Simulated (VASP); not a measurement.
# CSO in VASP: notebook

Runs on CSO. Level: PBE+D3(BJ). Tasks: single point.

All numbers are computed with VASP 6.6.1; they aren't measurements. Logs are shortened: lines on timing, memory, paths and dates and some standing lists are left out, and cuts for length are marked.

## 1. The cell of the first run

The cell holds a disordered packing, 18 atoms: a = 7.358 Å, b = 7.358 Å, c = 7.358 Å, α = 90.00°, β = 90.00°, γ = 90.00°.

## 2. Single point, PBE+D3(BJ)

File INCAR:

```
SYSTEM = CSO
  PREC = Accurate
  ENCUT = 520
  EDIFF = 1E-6
  ISMEAR = -1
  SIGMA = 0.02
  LREAL = .FALSE.
  LASPH = .TRUE.
  NELM = 120
  ALGO = Normal
  ISIF = 2
  LWAVE = .FALSE.
  LCHARG = .TRUE.
  GGA = PE
  IVDW = 12
  LELF = .TRUE.
  LVHAR = .TRUE.
  NBANDS = 63
  GGA_COMPAT = .FALSE.
```

File KPOINTS:

```
Automatic mesh
0
G
  1 1 1
  0 0 0
```

File POSCAR:

```
CSO
1.0
    7.3582260000      0.0000000000      0.0000000000
    0.0000000000      7.3582260000      0.0000000000
    0.0000000000      0.0000000000      7.3582260000
O C S
6 6 6
Direct
    0.4075982445      0.1326950273      0.0657495434
    1.0403730464      0.4287582360      0.8201161530
    0.3281633372      0.6054720255      0.3907191761
    0.9907686989      0.7257999415      0.1515990403
    0.7852436171      0.0961644831      0.4626794556
    0.4284592509      0.0023375199      0.6296354583
    0.4102755202     -0.0257806705      0.0445623714
    1.0022660353      0.2772679176      0.8636592570
    0.4166085684      0.5616707070      0.5146485036
    0.8873470317      0.6007698051      0.1547383840
    0.8299147104     -0.0423199831      0.5342184380
    0.3139887250      0.0968575850      0.5573626034
    0.4322373355     -0.2292672174      0.0262563286
    0.9312027111      0.0749637209      0.9056258941
    0.5244334708      0.5284697698      0.6900576307
    0.7454378270      0.4412068887      0.1549558277
    0.8842756393     -0.2359672019      0.6028219302
    0.1910650747      0.2037039906      0.4181170842
```

Potentials or basis: VASP PAW PBE potentials, release 64 (O, C, S).

The run is started by

```bash
$ cat potpaw_PBE.64/O/POTCAR potpaw_PBE.64/C/POTCAR potpaw_PBE.64/S/POTCAR > POTCAR
$ mpirun -np 1 vasp_gam > vasp.out
```

OUTCAR:

```text
SYSTEM = CSO
   PREC = Accurate
   ENCUT = 520
   EDIFF = 1E-6
   ISMEAR = -1
   LREAL = .FALSE.
   LASPH = .TRUE.
   NELM = 120
   ISIF = 2
   GGA = PE
   IVDW = 12
 IVDW          = 12

 ion  position               nearest neighbor table
   1  0.408  0.133  0.066-   7 1.18
   2  0.040  0.429  0.820-   8 1.19
   3  0.328  0.605  0.391-   9 1.17
   4  0.991  0.726  0.152-  10 1.19
   5  0.785  0.096  0.463-  11 1.19
   6  0.428  0.002  0.630-  12 1.21
   7  0.410  0.974  0.045-   1 1.18  13 1.51
   8  0.002  0.277  0.864-   2 1.19  14 1.61
   9  0.417  0.562  0.515-   3 1.17  15 1.53
  10  0.887  0.601  0.155-   4 1.19  16 1.57
  11  0.830  0.958  0.534-   5 1.19  17 1.56
  12  0.314  0.097  0.557-   6 1.21  18 1.58
  13  0.432  0.771  0.026-   7 1.51
  14  0.931  0.075  0.906-   8 1.61
  15  0.524  0.528  0.690-   9 1.53
  16  0.745  0.441  0.155-  10 1.57
  17  0.884  0.764  0.603-  11 1.56
  18  0.191  0.204  0.418-  12 1.58

  LATTYP: Found a simple cubic cell.
 ALAT       =     7.3582260000

  Lattice vectors:

 A1 = (   7.3582260000,   0.0000000000,   0.0000000000)
 A2 = (   0.0000000000,   7.3582260000,   0.0000000000)
 A3 = (   0.0000000000,   0.0000000000,   7.3582260000)

Analysis of symmetry for initial positions (statically):
=====================================================================
 Subroutine PRICEL returns:
 Original cell was already a primitive cell.

 Routine SETGRP: Setting up the symmetry group for a
 simple cubic supercell.

 Subroutine GETGRP returns: Found  1 space group operations
 (whereof  1 operations were pure point group operations)
 out of a pool of 48 trial point group operations.

The static configuration has the point symmetry C_1 .

Analysis of symmetry for dynamics (positions and initial velocities):
=====================================================================
 Subroutine PRICEL returns:
 Original cell was already a primitive cell.

 Routine SETGRP: Setting up the symmetry group for a
 simple cubic supercell.

 Subroutine GETGRP returns: Found  1 space group operations
 (whereof  1 operations were pure point group operations)
 out of a pool of 48 trial point group operations.

The dynamic configuration has the point symmetry C_1 .

 Subroutine INISYM returns: Found  1 space group operations
 (whereof  1 operations are pure point group operations),
 and found     1 'primitive' translations

----------------------------------------------------------------------------------------

                                     Primitive cell

  volume of cell :     398.4000

  direct lattice vectors                    reciprocal lattice vectors
     7.358226000  0.000000000  0.000000000     0.135902322  0.000000000  0.000000000
     0.000000000  7.358226000  0.000000000     0.000000000  0.135902322  0.000000000
     0.000000000  0.000000000  7.358226000     0.000000000  0.000000000  0.135902322

  length of vectors
     7.358226000  7.358226000  7.358226000     0.135902322  0.135902322  0.135902322

  position of ions in fractional coordinates (direct lattice)
     0.407598245  0.132695027  0.065749543
     0.040373046  0.428758236  0.820116153
     0.328163337  0.605472025  0.390719176
     0.990768699  0.725799941  0.151599040
     0.785243617  0.096164483  0.462679456
     0.428459251  0.002337520  0.629635458
     0.410275520  0.974219330  0.044562371
     0.002266035  0.277267918  0.863659257
     0.416608568  0.561670707  0.514648504
     0.887347032  0.600769805  0.154738384
     0.829914710  0.957680017  0.534218438
     0.313988725  0.096857585  0.557362603
     0.432237335  0.770732783  0.026256329
     0.931202711  0.074963721  0.905625894
     0.524433471  0.528469770  0.690057631
     0.745437827  0.441206889  0.154955828
     0.884275639  0.764032798  0.602821930
     0.191065075  0.203703991  0.418117084

  ion indices of the primitive-cell ions
   primitive index   ion index
                 1           1
                 2           2
                 3           3
                 4           4
                 5           5
                 6           6
                 7           7
                 8           8
                 9           9
                10          10
                11          11
                12          12
                13          13
                14          14
                15          15
                16          16
                17          17
                18          18

----------------------------------------------------------------------------------------

 KPOINTS: Automatic mesh

Automatic generation of k-mesh.
 Grid dimensions read from file:
 generate k-points for:    1    1    1

 Generating k-lattice:

  Cartesian coordinates                     Fractional coordinates (reciprocal lattice)
     0.135902322  0.000000000  0.000000000     1.000000000  0.000000000  0.000000000
     0.000000000  0.135902322  0.000000000     0.000000000  1.000000000  0.000000000
     0.000000000  0.000000000  0.135902322     0.000000000  0.000000000  1.000000000

  Length of vectors
     0.135902322  0.135902322  0.135902322

  Shift w.r.t. Gamma in fractional coordinates (k-lattice)
     0.000000000  0.000000000  0.000000000

 Subroutine IBZKPT returns following result:
 ===========================================

 Found      1 irreducible k-points:

 Following reciprocal coordinates:
            Coordinates               Weight
  0.000000  0.000000  0.000000      1.000000
   k-points           NKPTS =      1   k-points in BZ     NKDIM =      1   number of bands    NBANDS=     63
   number of dos      NEDOS =    301   number of ions     NIONS =     18
   total plane-waves  NPLWV = 175616
   dimension x,y,z NGX =    56 NGY =   56 NGZ =   56
   dimension x,y,z NGXF=   112 NGYF=  112 NGZF=  112
   ions per type =               6   6   6
   NGX,Y,Z   is equivalent  to a cutoff of  12.65, 12.65, 12.65 a.u.
   NGXF,Y,Z  is equivalent  to a cutoff of  25.30, 25.30, 25.30 a.u.
 SYSTEM =  CSO
   PREC   = accura    normal or accurate (medium, high low for compatibility)
   ISTART =      0    job   : 0-new  1-cont  2-samecut
   ICHARG =      2    charge: 1-file 2-atom 10-const
   ISPIN  =      1    spin polarized calculation?
   LNONCOLLINEAR =      F non collinear calculations
   LSORBIT =      F    spin-orbit coupling
   LASPH  =      T    aspherical Exc in radial PAW
   ENCUT  =  520.0 eV  38.22 Ry    6.18 a.u.  13.68 13.68 13.68*2*pi/ulx,y,z
   NELM   =    120;   NELMIN=  2; NELMDL= -5     # of ELM steps
   EDIFF  = 0.1E-05   stopping-criterion for ELM
   LREAL  =      F    real-space projection
   EDIFFG = 0.1E-04   stopping-criterion for IOM
   NSW    =      0    number of steps for IOM
   IBRION =     -1    ionic relax: 0-MD 1-quasi-New 2-CG
   NFREE  =      0    steps in history (QN), initial steepest desc. (CG)
   ISIF   =      2    stress and relaxation
   ISYM   =      2    0-nonsym 1-usesym 2-fastsym
   POTIM  = 0.5000    time-step for ionic-motion
   TEBEG  =    0.0;   TEEND  =   0.0 temperature during run
   PSTRESS=    0.0 pullay stress
   NELECT =      96.0000    total number of electrons
   NUPDOWN=      -1.0000    fix difference up-down
   EMIN   =  10.00;   EMAX   =-10.00  energy-range for DOS
   EFERMI =   0.00;   METHOD = LEGACY
   ISMEAR =    -1;   SIGMA  =   0.02  broadening in eV -4-tet -1-fermi 0-gaus
   EFERMI_NEDOS =   21; number of points for ismear=-14 and -15
   IALGO  =     38    algorithm
   IMIX   =      4    mixing-type and parameters
     AMIX     =   0.40;   BMIX     =  1.00
     AMIX_MAG =   1.60;   BMIX_MAG =  1.00
  volume/ion in A,a.u.               =      22.13       149.36
  Fermi-wavevector in a.u.,A,eV,Ry     =   1.018729  1.925119 14.120253  1.037809
  Thomas-Fermi vector in A             =   2.152203
   LORBIT       =      0    0 simple, 1 ext, 2 COOP (PROOUT), +10 PAW based schemes
   GGA     = PE    functional components
   LHFCALC =     F    Hartree Fock is set to
   AEXX    =    0.0000 exact exchange contribution
   IVDW    =    12    specifies the selected vdW correction
   LEPSILON=     F    determine dielectric tensor
   LRPA    =     F    only Hartree local field effects (RPA)
 non-spin polarized calculation
  energy-cutoff  :      520.00
  volume of cell :      398.40
 maximum number of plane-waves:      5414
 NGX is ok and might be reduce to    54
   NGX = 27   NGY = 27   NGZ = 27

 number of electron      95.9999993 magnetization

 Free energy of the ion-electron system (eV)
  ---------------------------------------------------
  ext. energy  EPLUGINS =         0.00000000
  ---------------------------------------------------
  free energy    TOTEN  =      -117.73215068 eV

  energy without entropy =     -117.73215068  energy(sigma->0) =     -117.73215068

 E-fermi :  -0.9661     XC(G=0):  -7.2357

 val. band max:       -1.4584317077   @ k =   0.0000   0.0000   0.0000
 cond. band min:       2.5455785812   @ k =   0.0000   0.0000   0.0000
 fundamental gap:      4.0040102889
 Fermi energy:        -0.9661161744

 k-point     1 :       0.0000    0.0000    0.0000
  band No.  band energies     occupation
      1     -23.1414      2.00000
      2     -23.0730      2.00000
      3     -22.9095      2.00000
      4     -22.8538      2.00000
      5     -22.7982      2.00000
      6     -22.5022      2.00000
      7     -15.4362      2.00000
      8     -15.3366      2.00000
      9     -15.2942      2.00000
     10     -15.2106      2.00000
     11     -15.1435      2.00000
     12     -14.9343      2.00000
     13      -8.4967      2.00000
     14      -8.3450      2.00000
     15      -8.1883      2.00000
     16      -8.1078      2.00000
     17      -8.0667      2.00000
     18      -7.7737      2.00000
     19      -6.8160      2.00000
     20      -6.7240      2.00000
     21      -6.6312      2.00000
     22      -6.6136      2.00000
     23      -6.5247      2.00000
     24      -6.4741      2.00000
     25      -6.4129      2.00000
     26      -6.3520      2.00000
     27      -6.2419      2.00000
     28      -6.1837      2.00000
     29      -6.1123      2.00000
     30      -6.0340      2.00000
     31      -5.9728      2.00000
     32      -5.9437      2.00000
     33      -5.7546      2.00000
     34      -5.6966      2.00000
     35      -5.5936      2.00000
     36      -5.4827      2.00000
     37      -2.7382      2.00000
     38      -2.6451      2.00000
     39      -2.5450      2.00000
     40      -2.3835      2.00000
     41      -2.3044      2.00000
     42      -2.1844      2.00000
     43      -2.1089      2.00000
     44      -2.0273      2.00000
     45      -1.9519      2.00000
     46      -1.8273      2.00000
     47      -1.4794      2.00000
     48      -1.4584      2.00000
     49       2.5456      0.00000
     50       2.7030      0.00000
     51       2.7619      0.00000
     52       2.9246      0.00000
     53       2.9953      0.00000
     54       3.0937      0.00000
     55       3.1576      0.00000
     56       3.2522      0.00000
     57       3.2753      0.00000
     58       3.4742      0.00000
     59       3.7659      0.00000
     60       4.0278      0.00000
 [bands above 60 left out]

------------------------ aborting loop because EDIFF is reached ----------------------------------------

 Edisp (eV)   -1.85164

 E8    (eV) :    -0.5712

  FORCE on cell =-STRESS in cart. coord.  units (eV):
  Direction    XX          YY          ZZ          XY          YZ          ZX
  --------------------------------------------------------------------------------------
  -------------------------------------------------------------------------------------
  Total      -1.77244    -2.92515     3.57755    -1.07412     4.11811    -1.19647
  in kB      -7.12793   -11.76358    14.38723    -4.31962    16.56109    -4.81163
  external pressure =       -1.50 kB  Pullay stress =        0.00 kB

 VOLUME and BASIS-vectors are now :
 -----------------------------------------------------------------------------
  energy-cutoff  :      520.00
  volume of cell :      398.40
      direct lattice vectors                 reciprocal lattice vectors
     7.358226000  0.000000000  0.000000000     0.135902322  0.000000000  0.000000000
     0.000000000  7.358226000  0.000000000     0.000000000  0.135902322  0.000000000
     0.000000000  0.000000000  7.358226000     0.000000000  0.000000000  0.135902322

 POSITION                                       TOTAL-FORCE (eV/Angst)
 -----------------------------------------------------------------------------------
      2.99920      0.97640      0.48380        -0.271462      0.562303     -0.166528
      0.29707      3.15490      6.03460        -0.043276     -1.525655      0.616718
      2.41470      4.45520      2.87500        -0.577002      0.074049     -0.998744
      7.29030      5.34060      1.11550        -1.117513     -1.521749      0.118037
      5.77800      0.70760      3.40450         0.344475     -1.156974      1.006522
      3.15270      0.01720      4.63300        -2.445840      1.938503     -0.755425
      3.01890      7.16853      0.32790         0.407348      1.763949      0.339016
      0.01667      2.04020      6.35500        -0.743409     -0.560270     -0.406066
      3.06550      4.13290      3.78690        -0.090570      0.494734      0.424263
      6.52930      4.42060      1.13860         0.514732      1.045945     -0.117105
      6.10670      7.04683      3.93090        -0.528424      0.531674     -1.332238
      2.31040      0.71270      4.10120         2.085657     -1.624947     -0.448645
      3.18050      5.67123      0.19320        -0.082900     -1.915512     -0.186175
      6.85200      0.55160      6.66380         1.140728      2.252273     -0.002896
      3.85890      3.88860      5.07760         0.574970     -0.877897      0.607719
      5.48510      3.24650      1.14020         0.394082      0.506393      0.304223
      6.50670      5.62193      4.43570         0.117131      0.459286     -0.130511
      1.40590      1.49890      3.07660         0.321273     -0.446105      1.127834
 -----------------------------------------------------------------------------------
    total drift:                               -0.000481     -0.000457     -0.000257

  FREE ENERGIE OF THE ION-ELECTRON SYSTEM (eV)
  ---------------------------------------------------
  free  energy   TOTEN  =      -119.5837905189 eV

  energy  without entropy=     -119.5837905189  energy(sigma->0) =     -119.58379052
```

Run time: 43 s. Hardware: 1 thread of Intel Xeon 8481C, shared host; peak memory 0.41 GiB.

Results:

- Free energy: -119.5838 eV
- Pressure: -0.2 GPa
- Largest force: 3.211 eV/Å
- Dispersion energy per atom: -0.103 eV

Forces in eV/Å, atoms in the order of the input:
```
O   -0.271  0.562 -0.167
O   -0.043 -1.526  0.617
O   -0.577  0.074 -0.999
O   -1.118 -1.522  0.118
O    0.344 -1.157  1.007
O   -2.446  1.939 -0.755
C    0.407  1.764  0.339
C   -0.743 -0.560 -0.406
C   -0.091  0.495  0.424
C    0.515  1.046 -0.117
C   -0.528  0.532 -1.332
C    2.086 -1.625 -0.449
S   -0.083 -1.916 -0.186
S    1.141  2.252 -0.003
S    0.575 -0.878  0.608
S    0.394  0.506  0.304
S    0.117  0.459 -0.131
S    0.321 -0.446  1.128
```

Levels at points of the mesh, in eV from the Fermi level:
```
           k point  band 44  band 45  band 46  band 47  band 48  band 49  band 50  band 51  band 52  band 53
(0.00, 0.00, 0.00)    -1.06    -0.99    -0.86    -0.51    -0.49     3.51     3.67     3.73     3.89     3.96
```

Caveat: the k points lie up to 0.85 Å⁻¹ apart, too coarse for converged energies, forces and pressures.

(Continued in part 2 of 2.)
